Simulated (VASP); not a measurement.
# Ta (Im-3m) in VASP: a series of runs

Aim: see how the results for Ta move with the level of theory and the settings. Levels: PBEsol, PBE. Tasks: single point.

Program: VASP 6.6.1. These are calculated values, not measurements. Logs are shortened: lines on timing, memory, paths and dates and some standing lists are left out, and cuts for length are marked.

**1. The cell of the first run**

It takes space group Im-3m (No. 229, cubic). The conventional cell has a = 3.353 Å, b = 3.353 Å, c = 3.353 Å, α = 90.00°, β = 90.00°, γ = 90.00°. Ta (site symmetry m-3m) has 14 Ta at 2.90 to 3.35 Å within 3.8 Å.

**2. Single point, PBEsol (18.86 Å³/atom)**

Input file INCAR:

```
SYSTEM = Ta
  PREC = Accurate
  ENCUT = 500
  EDIFF = 1E-6
  ISMEAR = -1
  SIGMA = 0.05
  LREAL = .FALSE.
  LASPH = .TRUE.
  NELM = 120
  ALGO = Normal
  ISIF = 2
  LWAVE = .FALSE.
  LCHARG = .FALSE.
  GGA = PS
  NBANDS = 12
  GGA_COMPAT = .FALSE.
```

Input file KPOINTS:

```
regular mesh
0
G
  14 14 14
  0 0 0
```

Input file POSCAR:

```
Ta
1.0
   -1.6767056702      1.6767056702      1.6767056702
    1.6767056702     -1.6767056702      1.6767056702
    1.6767056702      1.6767056702     -1.6767056702
Ta
1
Direct
    0.0000000000      0.0000000000      0.0000000000
```

Potentials or basis: VASP PAW PBE potentials, release 64 (Ta_pv).

The run is started by

```bash
$ cat potpaw_PBE.64/Ta_pv/POTCAR > POTCAR
$ mpirun -np 1 vasp_std > vasp.out
```

OUTCAR:

```text
SYSTEM = Ta
   PREC = Accurate
   ENCUT = 500
   EDIFF = 1E-6
   ISMEAR = -1
   LREAL = .FALSE.
   LASPH = .TRUE.
   NELM = 120
   ISIF = 2
   GGA = PS

 ion  position               nearest neighbor table
   1  0.000  0.000  0.000-

  LATTYP: Found a body centered cubic cell.
 ALAT       =     3.3534113404

  Lattice vectors:

 A1 = (  -1.6767056702,   1.6767056702,   1.6767056702)
 A2 = (   1.6767056702,  -1.6767056702,   1.6767056702)
 A3 = (   1.6767056702,   1.6767056702,  -1.6767056702)

Analysis of symmetry for initial positions (statically):
=====================================================================
 Subroutine PRICEL returns:
 Original cell was already a primitive cell.

 Routine SETGRP: Setting up the symmetry group for a
 body centered cubic supercell.

 Subroutine GETGRP returns: Found 48 space group operations
 (whereof 48 operations were pure point group operations)
 out of a pool of 48 trial point group operations.

The static configuration has the point symmetry O_h .

Analysis of symmetry for dynamics (positions and initial velocities):
=====================================================================
 Subroutine PRICEL returns:
 Original cell was already a primitive cell.

 Routine SETGRP: Setting up the symmetry group for a
 body centered cubic supercell.

 Subroutine GETGRP returns: Found 48 space group operations
 (whereof 48 operations were pure point group operations)
 out of a pool of 48 trial point group operations.

The dynamic configuration has the point symmetry O_h .

 Subroutine INISYM returns: Found 48 space group operations
 (whereof 48 operations are pure point group operations),
 and found     1 'primitive' translations

----------------------------------------------------------------------------------------

                                     Primitive cell

  volume of cell :      18.8552

  direct lattice vectors                    reciprocal lattice vectors
    -1.676705670  1.676705670  1.676705670     0.000000000  0.298203799  0.298203799
     1.676705670 -1.676705670  1.676705670     0.298203799  0.000000000  0.298203799
     1.676705670  1.676705670 -1.676705670     0.298203799  0.298203799  0.000000000

  length of vectors
     2.904139410  2.904139410  2.904139410     0.421723856  0.421723856  0.421723856

  position of ions in fractional coordinates (direct lattice)
     0.000000000  0.000000000  0.000000000

  ion indices of the primitive-cell ions
   primitive index   ion index
                 1           1

----------------------------------------------------------------------------------------

 KPOINTS: regular mesh

Automatic generation of k-mesh.
 Grid dimensions read from file:
 generate k-points for:   14   14   14

 Generating k-lattice:

  Cartesian coordinates                     Fractional coordinates (reciprocal lattice)
     0.000000000  0.021300271  0.021300271     0.071428571  0.000000000  0.000000000
     0.021300271  0.000000000  0.021300271     0.000000000  0.071428571  0.000000000
     0.021300271  0.021300271  0.000000000     0.000000000  0.000000000  0.071428571

  Length of vectors
     0.030123133  0.030123133  0.030123133

  Shift w.r.t. Gamma in fractional coordinates (k-lattice)
     0.000000000  0.000000000  0.000000000

 Subroutine IBZKPT returns following result:
 ===========================================

 Found    104 irreducible k-points:

 Following reciprocal coordinates:
            Coordinates               Weight
  0.000000  0.000000  0.000000      1.000000
  0.071429  0.000000  0.000000     12.000000
  0.142857  0.000000  0.000000     12.000000
  0.214286  0.000000  0.000000     12.000000
  0.285714  0.000000  0.000000     12.000000
  0.357143  0.000000  0.000000     12.000000
[... 16 lines left out ...]
  0.285714  0.285714  0.000000     24.000000
  0.357143  0.285714  0.000000     24.000000
 [... further k-points ...]
   k-points           NKPTS =    104   k-points in BZ     NKDIM =    104   number of bands    NBANDS=     12
   number of dos      NEDOS =    301   number of ions     NIONS =      1
   total plane-waves  NPLWV =  13824
   dimension x,y,z NGX =    24 NGY =   24 NGZ =   24
   dimension x,y,z NGXF=    48 NGYF=   48 NGZF=   48
   ions per type =               1
   NGX,Y,Z   is equivalent  to a cutoff of  13.74, 13.74, 13.74 a.u.
   NGXF,Y,Z  is equivalent  to a cutoff of  27.48, 27.48, 27.48 a.u.
 SYSTEM =  Ta
   PREC   = accura    normal or accurate (medium, high low for compatibility)
   ISTART =      0    job   : 0-new  1-cont  2-samecut
   ICHARG =      2    charge: 1-file 2-atom 10-const
   ISPIN  =      1    spin polarized calculation?
   LNONCOLLINEAR =      F non collinear calculations
   LSORBIT =      F    spin-orbit coupling
   LASPH  =      T    aspherical Exc in radial PAW
   ENCUT  =  500.0 eV  36.75 Ry    6.06 a.u.   5.29  5.29  5.29*2*pi/ulx,y,z
   NELM   =    120;   NELMIN=  2; NELMDL= -5     # of ELM steps
   EDIFF  = 0.1E-05   stopping-criterion for ELM
   LREAL  =      F    real-space projection
   EDIFFG = 0.1E-04   stopping-criterion for IOM
   NSW    =      0    number of steps for IOM
   IBRION =     -1    ionic relax: 0-MD 1-quasi-New 2-CG
   NFREE  =      0    steps in history (QN), initial steepest desc. (CG)
   ISIF   =      2    stress and relaxation
   ISYM   =      2    0-nonsym 1-usesym 2-fastsym
   POTIM  = 0.5000    time-step for ionic-motion
   TEBEG  =    0.0;   TEEND  =   0.0 temperature during run
   PSTRESS=    0.0 pullay stress
   NELECT =      11.0000    total number of electrons
   NUPDOWN=      -1.0000    fix difference up-down
   EMIN   =  10.00;   EMAX   =-10.00  energy-range for DOS
   EFERMI =   0.00;   METHOD = LEGACY
   ISMEAR =    -1;   SIGMA  =   0.05  broadening in eV -4-tet -1-fermi 0-gaus
   EFERMI_NEDOS =   21; number of points for ismear=-14 and -15
   IALGO  =     38    algorithm
   IMIX   =      4    mixing-type and parameters
     AMIX     =   0.40;   BMIX     =  1.00
     AMIX_MAG =   1.60;   BMIX_MAG =  1.00
  volume/ion in A,a.u.               =      18.86       127.24
  Fermi-wavevector in a.u.,A,eV,Ry     =   1.367925  2.585003 25.459471  1.871218
  Thomas-Fermi vector in A             =   2.493934
   LORBIT       =      0    0 simple, 1 ext, 2 COOP (PROOUT), +10 PAW based schemes
   GGA     = PS    functional components
   LHFCALC =     F    Hartree Fock is set to
   AEXX    =    0.0000 exact exchange contribution
   IVDW    =     0    specifies the selected vdW correction
   LEPSILON=     F    determine dielectric tensor
   LRPA    =     F    only Hartree local field effects (RPA)
 non-spin polarized calculation
  energy-cutoff  :      500.00
  volume of cell :       18.86
 maximum number of plane-waves:       490
 NGX is ok and might be reduce to    24

 number of electron      10.9999998 magnetization

 Free energy of the ion-electron system (eV)
  ---------------------------------------------------
  ext. energy  EPLUGINS =         0.00000000
  ---------------------------------------------------
  free energy    TOTEN  =       -12.51578172 eV

  energy without entropy =      -12.50729145  energy(sigma->0) =      -12.51153659

 E-fermi :   4.9682     XC(G=0): -12.4954

 val. band max:        4.9413805723   @ k =  -0.3571   0.4286   0.1429
 cond. band min:       5.0060025457   @ k =   0.0714   0.0714   0.0714
 fundamental gap:      0.0646219733
 Fermi energy:         4.9681537226

 k-point     1 :       0.0000    0.0000    0.0000
  band No.  band energies     occupation
      1     -28.2475      2.00000
      2     -28.2475      2.00000
      3     -28.2475      2.00000
      4      -2.7916      2.00000
      5       5.6766      0.00000
      6       5.6766      0.00000
      7       5.6766      0.00000
      8       8.7850      0.00000
      9       8.7850      0.00000
     10      19.4620      0.00000
     11      19.7841      0.00000
     12      19.7841      0.00000

 k-point     2 :       0.0714    0.0000    0.0000
  band No.  band energies     occupation
      1     -28.3018      2.00000
      2     -28.2645      2.00000
      3     -28.2478      2.00000
      4      -2.5759      2.00000
      5       5.5389      0.00002
      6       5.6351      0.00000
      7       5.8872      0.00000
      8       8.5708      0.00000
      9       8.7868      0.00000
     10      19.4613      0.00000
     11      19.9717      0.00000
     12      20.1632      0.00000

 k-point     3 :       0.1429    0.0000    0.0000
  band No.  band energies     occupation
      1     -28.4511      2.00000
      2     -28.3115      2.00000
      3     -28.2484      2.00000
      4      -1.9636      2.00000
      5       5.1779      0.02967
      6       5.4414      0.00016
      7       6.5087      0.00000
      8       8.2179      0.00000
      9       8.8097      0.00000
     10      19.4602      0.00000
     11      20.3517      0.00000
     12      21.2426      0.00000
[... 286 lines left out ...]
 k-point    23 :       0.2857    0.2857    0.0000
  band No.  band energies     occupation
      1     -29.0647      2.00000
      2     -28.7953      2.00000
      3     -28.3691      2.00000
      4       2.3719      2.00000
      5       3.6275      2.00000
      6       4.3842      1.99998
      7       8.7619      0.00000
      8       9.4745      0.00000
      9      14.0657      0.00000
     10      14.4333      0.00000
     11      18.1742      0.00000
     12      19.4700      0.00000

 k-point    24 :       0.3571    0.2857    0.0000
  band No.  band energies     occupation
      1     -29.0258      2.00000
      2     -28.8709      2.00000
      3     -28.3745      2.00000
      4       2.5249      2.00000
      5       3.7588      2.00000
      6       4.2554      2.00000
      7       8.9735      0.00000
      8       9.5070      0.00000
      9      13.3331      0.00000
     10      15.4868      0.00000
     11      17.2327      0.00000
     12      19.4695      0.00000

 [... further k-points ...]

------------------------ aborting loop because EDIFF is reached ----------------------------------------

  FORCE on cell =-STRESS in cart. coord.  units (eV):
  Direction    XX          YY          ZZ          XY          YZ          ZX
  --------------------------------------------------------------------------------------
  -------------------------------------------------------------------------------------
  Total       -1.4256604     -1.4256604     -1.4256604      0.0000000     -0.0000000     -0.0000000
  in kB     -121.1424051   -121.1424051   -121.1424051      0.0000000     -0.0000000     -0.0000000
  external PRESSURE =    -121.1424051 kB  Pullay stress =       0.0000000 kB

 VOLUME and BASIS-vectors are now :
 -----------------------------------------------------------------------------
  energy-cutoff  :      500.00
  volume of cell :       18.86
      direct lattice vectors                 reciprocal lattice vectors
    -1.676705670  1.676705670  1.676705670     0.000000000  0.298203799  0.298203799
     1.676705670 -1.676705670  1.676705670     0.298203799  0.000000000  0.298203799
     1.676705670  1.676705670 -1.676705670     0.298203799  0.298203799  0.000000000

 POSITION                                       TOTAL-FORCE (eV/Angst)
 -----------------------------------------------------------------------------------
      0.00000      0.00000      0.00000         0.000000     -0.000000      0.000000
 -----------------------------------------------------------------------------------
    total drift:                                0.000000      0.000000      0.000000

  FREE ENERGIE OF THE ION-ELECTRON SYSTEM (eV)
  ---------------------------------------------------
  free  energy   TOTEN  =       -12.5157817199 eV

  energy  without entropy=      -12.5072914540  energy(sigma->0) =      -12.51153659
```

Wall time 15 s (1 thread of Intel Xeon 8481C, shared host); peak memory 0.15 GiB.

Results:

| Item | Value |
| --- | --- |
| Free energy | -12.5158 eV |
| Pressure | -12.1 GPa |
| Band gap on the k mesh | zero (an odd number of electrons rules out a gap without spin polarisation) |

Caveat: the cell stands under tension; the PAW data sets were made with another functional, which shifts forces and pressure a little; spin-orbit coupling is left out, which moves the levels of the heavy elements.

**3. Single point, PBE**

This run uses another cell than the first one, of 18.13 Å³/atom.

Input file INCAR:

```
ALGO = Normal
EDIFF = 1E-6
ENCUT = 500
GGA = PE
GGA_COMPAT = False
ISIF = 2
ISMEAR = -1
LASPH = True
LCHARG = False
LREAL = False
LWAVE = False
NBANDS = 12
NELM = 120
PREC = Accurate
SIGMA = 0.05
```

Input file KPOINTS:

```
k-points
0
Gamma
  14 14 14
```

Input file POSCAR:

```
Ta
1.0
   -1.6549278069      1.6549278069      1.6549278069
    1.6549278069     -1.6549278069      1.6549278069
    1.6549278069      1.6549278069     -1.6549278069
Ta
1
Direct
    0.0000000000      0.0000000000      0.0000000000
```

Potentials or basis: VASP PAW PBE potentials, release 64 (Ta_pv).

The run is started by

```bash
$ cat potpaw_PBE.64/Ta_pv/POTCAR > POTCAR
$ mpirun -np 1 vasp_std > vasp.out
```

Run time: 9 s. Hardware: 1 thread of Intel Xeon 8481C, shared host; peak memory 0.15 GiB.

Results (log left out):

| Item | Value |
| --- | --- |
| Free energy | -11.8223 eV |
| Pressure | 1.8 GPa |
| Band gap on the k mesh | zero (an odd number of electrons rules out a gap without spin polarisation) |

Levels at points of the mesh, in eV from the Fermi level:
| k point | band 3 | band 4 | band 5 | band 6 | band 7 | band 8 |
| --- | --- | --- | --- | --- | --- | --- |
| (0.00, 0.00, 0.00) | -33.10 | -7.89 | 0.74 | 0.74 | 0.74 | 3.99 |
| (0.50, 0.00, 0.00) | -33.10 | -4.35 | -1.52 | 1.56 | 3.86 | 4.88 |
| (0.50, 0.50, 0.50) | -33.90 | -3.76 | -3.76 | 6.78 | 6.78 | 6.78 |

Caveat: spin-orbit coupling is left out, which moves the levels of the heavy elements.

The gap in the log of VASP goes by the Fermi energy; the results here count the filled bands.